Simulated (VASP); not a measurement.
Set up this calculation in VASP 6.6.1, as the native input.

```
Task                   : single point
Functional             : PBEsol
Potentials or basis    : VASP PAW PBE potentials, release 64 (K_sv, Br)
Cutoff                 : 520 eV
k mesh                 : 6 × 6 × 6
Occupations            : gaussian, width 0.01 eV
Spin                   : no spin polarisation
Dipole correction      : no
Further INCAR settings : ALGO = Normal; EDIFF = 1e-06; NBANDS = 15
```

The structure of KBr lies in POSCAR:

```
KBr
1.0
    0.0000000000      3.0171591813      3.0171591813
    3.0171591813      0.0000000000      3.0171591813
    3.0171591813      3.0171591813      0.0000000000
K Br
1 1
Direct
    0.0000000000      0.0000000000      0.0000000000
    0.5000000000      0.5000000000      0.5000000000
```

One way to write it, as run:

INCAR

```
SYSTEM = KBr
PREC     = Accurate       ! precision mode
ENCUT    = 520            ! plane-wave cutoff, eV
EDIFF    = 1E-6           ! SCF threshold, eV
ISMEAR   = 0              ! smearing method
SIGMA    = 0.01           ! smearing width, eV
LREAL    = .FALSE.        ! projectors in reciprocal space
LASPH    = .TRUE.         ! aspherical terms in the spheres
NELM     = 100            ! most SCF steps
ALGO     = Normal         ! electronic algorithm
ISIF     = 2              ! what is computed and relaxed
LWAVE    = .FALSE.        ! write WAVECAR
LCHARG   = .FALSE.        ! write CHGCAR
GGA      = PS             ! functional
NBANDS   = 15             ! bands
```

KPOINTS

```
Automatic mesh
0
G
  6 6 6
  0 0 0
```

Potentials or basis: VASP PAW PBE potentials, release 64 (K_sv, Br).

Command:

```sh
$ cat potpaw_PBE.64/K_sv/POTCAR potpaw_PBE.64/Br/POTCAR > POTCAR
$ mpirun -np 1 vasp_std > vasp.out
```

It gave:

| Property | Result |
| --- | --- |
| Pressure | 7.2 GPa |
| Band gap on the k mesh | 5.07 eV |

Caveat: the cell stands under pressure; the PAW data sets were made with another functional, which shifts forces and pressure a little.

It took 14 s on 1 thread of Intel(R) Xeon(R) Platinum 8488C (Sapphire Rapids), on a shared host, peak memory 0.17 GiB.
